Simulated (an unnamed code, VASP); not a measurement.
## AgI: VASP beside the unnamed code

Contents of INCAR:

```
  ALGO = Normal
  EDIFF = 1E-6
  ENCUT = 500
  GGA = CA
  GGA_COMPAT = F
  ISIF = 2
  ISMEAR = -1
  LASPH = T
  LCHARG = F
  LREAL = F
  LWAVE = F
  NBANDS = 26
  NELM = 120
  PREC = Accurate
  SIGMA = 0.05
```

The input KPOINTS:

```
k-points
0
Gamma
  7 7 4
```

File POSCAR:

```
AgI
1.0
    4.6203982369      0.0000000000      0.0000000000
   -2.3101991184      4.0013822488      0.0000000000
    0.0000000000      0.0000000000      7.5698027759
I Ag
2 2
Direct
    0.3333333333      0.6666666667      0.5000000000
    0.6666666667      0.3333333333      0.0000000000
    0.3333333333      0.6666666667      0.1300000000
    0.6666666667      0.3333333333      0.6300000000
```

Contents of input.yaml:

```yaml
crystal:
  lattice:
    - [4.6203982369, 0.0, 0.0]
    - [-2.3101991184, 4.0013822488, 0.0]
    - [0.0, 0.0, 7.5698027759]
  atoms:
    - { symbol: I, position: [0.3333333333, 0.6666666667, 0.5] }
    - { symbol: I, position: [0.6666666667, 0.3333333333, 0.0] }
    - { symbol: Ag, position: [0.3333333333, 0.6666666667, 0.13] }
    - { symbol: Ag, position: [0.6666666667, 0.3333333333, 0.63] }
kpoints:
  mp_grid: { grid: [7, 7, 4] }
scf:
  occupations: { method: fermi_dirac, width: 0.05 }
hamiltonian:
  xc: lda
  pseudopotentials: { kind: all_electron, lapw: { basis_error: 0.002 } }
output:
  forces: true
  stress: true
  eigenvalues: true
```

Change from the starting cell: volume scaled by 1.02.

Alike in both runs: task single point; functional LDA; k mesh 7 × 7 × 4; occupations fermi-dirac, width 0.05 eV; no spin polarisation.

```csv
,VASP,unnamed code
version,VASP 6.6.1,unnamed code
potentials or method,"VASP PAW LDA potentials, release 64 (I, Ag), cutoff 500 eV","all-electron LAPW, scalar-relativistic"
```

```tsv
	VASP	unnamed code	unnamed code less VASP
gap on the k mesh at the Fermi level (eV)	1.12	1.09	-0.035
least direct gap on the mesh (eV)	1.12	1.09	-0.035
pressure (GPa)	-2.9	-2.9	+0.01
traceless stress, the component that is largest in VASP (GPa)	0.20	0.20	-0.002
rms of the force components (eV/Å)	0.041	0.041	0.0000
```

LDA's correlation is that of Perdew and Zunger in VASP and of Perdew and Wang (1992) in the unnamed code. Atom by atom the forces differ by 0.000 eV/Å (rms over components). The unnamed code ran all-electron here, and VASP with PAW potentials.

Spin-orbit coupling is off throughout.

Time and hardware:

- unnamed code: 30 s of wall time on 2 threads of an Arm Neoverse V2, started by `dft run input.yaml --threads 2 --pin off --max-ram 6144MiB --backend cpu --events-out ev --progress --plain --runs-dir out`.

Each run was timed once on a host shared with other jobs, which can slow it. A run may also have computed things that aren't shown. The unnamed code was a development build. These times show the scale of the cost.
